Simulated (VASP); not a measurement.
# WC (P1) in VASP: notebook, part 2 of 2

VASP 6.6.1.

### 4 Single point, LDA

This run uses another cell than the first one, of 11.29 Å³/atom.

INCAR reads:

```
SYSTEM = WC
PREC = Accurate ; ENCUT = 520
EDIFF = 1E-6 ; ISMEAR = -1
SIGMA = 0.36 ; LREAL = .False.
LASPH = .True. ; NELM = 120
ALGO = Normal ; ISIF = 2
LWAVE = .False. ; LCHARG = .True.
LELF = .True. ; LVHAR = .True.
NBANDS = 86 ; GGA_COMPAT = .False.
```

KPOINTS reads:

```
regular mesh
0
Gamma
  2 2 2
  0 0 0
```

POSCAR reads:

```
WC
1.0
   -2.9872640000     -5.1740930000      0.0000000000
    4.4808960000     -2.5870460000      0.0000000000
    0.0000000000      0.0000000000      5.8424990000
W C
8 8
Direct
    0.7247816421      0.4524126664     -0.0464698411
    0.7144317665      0.4121935203      0.4468464607
    0.5022044356     -0.0265756600     -0.0423448939
    0.4833308530     -0.0185148557      0.4404450904
    0.2015910558      0.4701304613     -0.0355840882
    0.2459364765      0.4781135698      0.4717673037
   -0.0124450209     -0.0013561044     -0.0343517389
   -0.0245452651     -0.0415147298      0.4740094949
    0.4285581778      0.6543370827      0.2195635806
    0.4909142868      0.6712922094      0.7352504468
    0.2281217046      0.1227566441      0.3043389481
    0.2756191698      0.1634376749      0.7345486923
   -0.0588447786      0.6160185622      0.1950021729
   -0.0170449621      0.6504686113      0.7052461626
    0.7545138845      0.0958139097      0.2025160809
    0.7328874936      0.1194690584      0.7034832184
```

Potentials or basis: VASP PAW LDA potentials, release 64 (W_sv, C).

On the command line:

```bash
$ cat potpaw_LDA.64/W_sv/POTCAR potpaw_LDA.64/C/POTCAR > POTCAR
$ mpirun -np 1 vasp_std > vasp.out
```

OUTCAR:

```text
SYSTEM = WC
   PREC = Accurate
   ENCUT = 520
   EDIFF = 1E-6
   ISMEAR = -1
   LREAL = .False.
   LASPH = .True.
   NELM = 120
   ISIF = 2

 ion  position               nearest neighbor table
   1  0.725  0.452  0.954-  13 2.09  10 2.20  16 2.26  14 2.35  15 2.36   9 2.58   3 2.81   7 2.83
                             5 2.85   2 2.89   2 2.97   3 3.01   5 3.13   7 3.23
   2  0.714  0.412  0.447-  16 2.13  15 2.19  13 2.26   9 2.50  14 2.52  10 2.53   4 2.62   8 2.82
                             6 2.82   1 2.89   1 2.97   6 3.20   8 3.23   4 3.25
   3  0.502  0.973  0.958-  10 2.03  12 2.12  16 2.16  15 2.17   9 2.29  11 2.72   1 2.81   4 2.82
[... 927 lines left out ...]
  in kB     -127.0801855   -147.6396981   -224.4299021     19.9284878      3.2038285      5.8416731
  external PRESSURE =    -166.3832619 kB  Pullay stress =       0.0000000 kB

 VOLUME and BASIS-vectors are now :
 -----------------------------------------------------------------------------
  energy-cutoff  :      520.00
  volume of cell :      180.61
      direct lattice vectors                 reciprocal lattice vectors
    -2.987264000 -5.174093000  0.000000000    -0.083688607 -0.144952949  0.000000000
     4.480896000 -2.587046000  0.000000000     0.167377247 -0.096635299  0.000000000
     0.000000000  0.000000000  5.842499000     0.000000000  0.000000000  0.171159636

 POSITION                                       TOTAL-FORCE (eV/Angst)
 -----------------------------------------------------------------------------------
     -0.13790     -4.92050      5.57100         1.591854     -0.463545     -0.445394
     -0.28720     -4.76290      2.61070         3.912273     -4.376344      0.750401
      2.86160     -5.11675      5.59510         0.399874      2.000786      0.261515
      2.95410     -5.03995      2.57330        -4.182214      0.097619      4.730641
      1.50440     -2.25930      5.63460         0.761473     -2.879660      0.125849
      1.40770     -2.50940      2.75630         0.730822      2.290576      1.051401
[... 8 lines left out ...]
     -1.82460     -4.15180      1.18320         2.514717      0.915731      0.990866
     -1.65400     -4.10110      4.11010         0.560035     -1.214039      0.846706
 -----------------------------------------------------------------------------------
    total drift:                               -0.000153      0.000258     -0.000684

  FREE ENERGIE OF THE ION-ELECTRON SYSTEM (eV)
  ---------------------------------------------------
  free  energy   TOTEN  =      -189.9798493426 eV

  energy  without entropy=     -187.5501940389  energy(sigma->0) =     -188.76502169
```

OSZICAR:

```text
N       E                     dE             d eps       ncg     rms          rms(c)
DAV:   1     0.188410705848E+04    0.18841E+04   -0.78647E+04  1376   0.189E+03
DAV:   2    -0.263688488353E+02   -0.19105E+04   -0.18536E+04  1376   0.604E+02
DAV:   3    -0.205623437269E+03   -0.17925E+03   -0.17031E+03  1640   0.163E+02
DAV:   4    -0.214443129369E+03   -0.88197E+01   -0.85647E+01  1656   0.313E+01
DAV:   5    -0.214701134034E+03   -0.25800E+00   -0.25554E+00  1696   0.528E+00    0.834E+01
DAV:   6    -0.191762205199E+03    0.22939E+02   -0.16955E+02  1736   0.400E+01    0.246E+01
DAV:   7    -0.190470308673E+03    0.12919E+01   -0.17458E+01  1688   0.161E+01    0.152E+01
DAV:   8    -0.190180934368E+03    0.28937E+00   -0.42536E+00  1720   0.101E+01    0.555E+00
DAV:   9    -0.189983460256E+03    0.19747E+00   -0.93185E-01  1736   0.485E+00    0.998E-01
DAV:  10    -0.189981364667E+03    0.20956E-02   -0.10601E-01  1672   0.171E+00    0.429E-01
DAV:  11    -0.189980550469E+03    0.81420E-03   -0.16376E-02  1760   0.703E-01    0.257E-01
DAV:  12    -0.189979991790E+03    0.55868E-03   -0.32826E-03  1736   0.364E-01    0.137E-01
DAV:  13    -0.189979863132E+03    0.12866E-03   -0.86035E-04  1752   0.179E-01    0.474E-02
DAV:  14    -0.189979851485E+03    0.11648E-04   -0.18584E-04  1736   0.864E-02    0.221E-02
DAV:  15    -0.189979849227E+03    0.22579E-05   -0.31974E-05  1728   0.324E-02    0.142E-02
DAV:  16    -0.189979849115E+03    0.11193E-06   -0.11305E-05  1544   0.180E-02    0.708E-03
DAV:  17    -0.189979849343E+03   -0.22781E-06   -0.46887E-06   848   0.784E-03
   1 F= -.18997985E+03 E0= -.18876502E+03  d E =-.242966E+01
```

stdout:

```text
POSCAR found type information on POSCAR W C
 POSCAR found :  2 types and      16 ions
 scaLAPACK will be used
 LDA part: xc-table for (Slater(with rela. corr.)+CA(PZ))
 , standard interpolation
 POSCAR, INCAR and KPOINTS ok, starting setup
 FFT: planning ... GRIDC
 FFT: planning ... GRID_SOFT
 FFT: planning ... GRID
 WAVECAR not read
 entering main loop
```

Run time: 4.7 min. Hardware: 1 thread of Intel Xeon 8259CL, shared host; peak memory 0.28 GiB.

Results:

```
Free energy   : -189.9798 eV
Pressure      : -16.6 GPa
Largest force : 6.604 eV/Å
```

Forces in eV/Å, atoms in the order of the input:
```
W    1.592 -0.464 -0.445
W    3.912 -4.376  0.750
W    0.400  2.001  0.262
W   -4.182  0.098  4.731
W    0.761 -2.880  0.126
W    0.731  2.291  1.051
W   -3.411  0.903 -1.038
W   -0.607  0.647 -0.951
C   -2.132 -1.221 -1.458
C   -1.941  1.784 -1.498
C    3.143  1.140 -5.695
C    0.502  1.673 -0.034
C   -0.473 -1.592  1.271
C   -1.371  0.295  1.092
C    2.515  0.916  0.991
C    0.560 -1.214  0.847
```

Caveat: the k points lie up to 0.61 Å⁻¹ apart; so wide a smearing shifts energies and pressures; spin-orbit coupling is left out, which moves the levels of the heavy elements; forces of over 1 eV/Å act on the atoms, so gaps and moduli don't describe the material at rest.

### 5 Single point, LDA

This run uses another cell than the first one, of 11.29 Å³/atom.

INCAR reads:

```
SYSTEM = WC
PREC = Accurate
ENCUT = 520
EDIFF = 1E-6
ISMEAR = -1
SIGMA = 0.36
LREAL = .False.
LASPH = .True.
NELM = 120
ALGO = Normal
ISIF = 2
LWAVE = .False.
LCHARG = .False.
NBANDS = 86
GGA_COMPAT = .False.
```

KPOINTS reads:

```
Automatic mesh
0
Gamma
  2 2 2
  0 0 0
```

POSCAR reads:

```
WC
1.0
   -2.9872640000     -5.1740930000      0.0000000000
    4.4808960000     -2.5870460000      0.0000000000
    0.0000000000      0.0000000000      5.8424990000
W C
8 8
Direct
    0.6800868436      0.4214333349     -0.0018485241
    0.7450760527      0.4683748227      0.4728456094
    0.5071390180     -0.0938075484     -0.0801882893
    0.5199030516     -0.0303538244      0.4472230119
    0.2012839622      0.4474748653     -0.0544629961
    0.2179382293      0.4776363983      0.4210869356
    0.0134540927     -0.0621994068     -0.0588104508
   -0.0365567367     -0.0217823898      0.4247839837
    0.4596647165      0.6482497830      0.1970218566
    0.5018102316      0.6727314447      0.6546342584
    0.2960242227      0.1162496304      0.1888404260
    0.2169123155      0.0572372917      0.6527172705
    0.0840726921      0.6892030805      0.1944886940
   -0.0514473698      0.5593999781      0.7533249043
    0.7707249222      0.1860027133      0.2090543790
    0.7411933077      0.1470777463      0.6942405981
```

On the command line:

```bash
$ cat potpaw_LDA.64/W_sv/POTCAR potpaw_LDA.64/C/POTCAR > POTCAR
$ mpirun -np 1 vasp_std > vasp.out
```

Run time: 4.4 min. Hardware: 1 thread of Intel Xeon 8259CL, shared host; peak memory 0.28 GiB.

Results (log left out):

```
Free energy            : -185.5922 eV
Pressure               : -4.8 GPa
Largest force          : 7.473 eV/Å
Band gap on the k mesh : zero (bands 72 and 73 overlap by 0.66 eV)
```

Forces in eV/Å, atoms in the order of the input:
```
W    2.081 -2.297 -6.800
W    1.194  0.309  0.060
W    4.763 -0.584  2.117
W    2.560  2.356 -2.621
W   -2.523 -2.180 -0.111
W   -3.917 -1.401  3.374
W    2.306  0.334 -1.086
W   -2.428 -2.603  1.054
C   -1.852 -1.223  0.309
C   -3.202  3.666  0.781
C    2.476  1.464 -0.822
C    0.945 -1.863  1.908
C    1.984  3.083  0.006
C    1.042 -1.261 -1.123
C   -4.264  0.830  2.193
C   -1.165  1.370  0.761
```

Stress tensor (GPa, compression positive):
```
  1.13   0.61 -10.61
  0.61 -11.98  -2.68
-10.61  -2.68  -3.52
```

Levels at points of the mesh, in eV from the Fermi level:
```
           k point  band 68  band 69  band 70  band 71  band 72  band 73  band 74  band 75  band 76  band 77
(0.00, 0.00, 0.00)    -0.87    -0.62    -0.53    -0.25    -0.15     0.26     0.43     0.95     1.01     1.41
(0.50, 0.00, 0.00)    -1.46    -1.00    -0.52    -0.37    -0.17     0.10     0.23     0.49     0.66     1.36
(0.00, 0.50, 0.00)    -1.38    -1.08    -0.64     0.12     0.31     0.83     0.95     1.17     1.27     1.54
(0.50, 0.50, 0.00)    -1.38    -1.26    -1.05    -0.69    -0.20     0.50     0.66     0.95     1.13     1.26
(0.00, 0.00, 0.50)    -1.29    -0.96    -0.79    -0.60    -0.16     0.27     0.55     0.78     1.25     1.40
(0.50, 0.00, 0.50)    -1.12    -0.98    -0.72    -0.61    -0.44    -0.35    -0.07     0.16     0.63     1.60
(0.00, 0.50, 0.50)    -1.22    -1.09    -0.79    -0.39    -0.22     0.20     0.48     0.78     1.03     1.31
(0.50, 0.50, 0.50)    -1.55    -1.26    -1.01    -0.83    -0.38     0.18     0.19     0.65     0.95     1.23
```

Caveat: the k points lie up to 0.61 Å⁻¹ apart, too coarse for converged energies and pressures of a metal; so wide a smearing shifts energies and pressures; spin-orbit coupling is left out, which moves the levels of the heavy elements; forces of over 1 eV/Å act on the atoms, so gaps and moduli don't describe the material at rest.

### 6 The runs side by side

```tsv
cell	gap on the mesh (eV)	pressure (GPa)	largest force (eV/Å)
a = 5.811, b = 5.229, c = 5.822 Å, 16 atoms, atomic positions A	none	-7.2	6.02
a = 5.975, b = 5.174, c = 5.842 Å, 16 atoms, atomic positions B	none	-15.5	6.01
a = 5.975, b = 5.174, c = 5.842 Å, 16 atoms, atomic positions C	-	-16.6	6.60
a = 5.975, b = 5.174, c = 5.842 Å, 16 atoms, atomic positions D	none	-4.8	7.47
```

Alike in all rows: task single point; level LDA; potentials or basis VASP PAW LDA potentials, release 64 (W_sv, C); no spin polarisation; k mesh 2 × 2 × 2; cutoff (eV) 520; smearing fermi-dirac 0.36 eV.

Caveats: all runs use coarse meshes; so wide a smearing shifts energies and pressures; spin-orbit coupling is left out, which moves the levels of the heavy elements; forces of over 1 eV/Å act on the atoms, so gaps and moduli don't describe the material at rest; the atoms stand as in a frame of molecular dynamics (at least some runs).

Total energies depend on the potentials used, so only differences within one code and one set of settings carry meaning.
